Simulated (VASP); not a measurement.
Crystal: AlFe.

```xyz
2
Lattice="2.9100 0.0000 0.0000 0.0000 2.9100 0.0000 0.0000 0.0000 2.9100" Properties=species:S:1:pos:R:3 pbc="T T T"
Al    0.0000    0.0000    0.0000
Fe    1.4550    1.4550    1.4550
```

Base run:

* Program: VASP 6.6.1
* Functional: PBEsol
* Potentials or basis: VASP PAW PBE potentials, release 64 (Al, Fe)
* Cutoff: 600 eV
* k mesh: 8 × 8 × 8
* Occupations: fermi-dirac, width 0.1 eV
* Spin: collinear spin, ferromagnetic start
* Starting moments: [0.0, 2.4] μB

Its results: pressure -10.5 GPa; net moment 0.74 μB per cell; site moments Al -0.03; Fe +0.78 μB.

Task: The run is repeated on the same cell with these changes: k mesh from 8 × 8 × 8 to 3 × 3 × 3. What comes out?

Result: Pressure -9.1 GPa; net moment 1.00 μB per cell; site moments Al -0.04; Fe +1.10 μB.

Caveats: some runs use coarse meshes; the PAW data sets were made with another functional, which shifts forces and pressure a little; the cell stands under tension (at least some runs).

Of two timed runs behind this (PBEsol single point; inputs of 2 atoms), the shorter took 6 s of wall time and the longer 21 s, on one MPI rank of AMD EPYC 7R13 (Zen 3). Launch command: `mpirun -np 1 vasp_std > vasp.out`. The hosts were shared, so the times are rough.
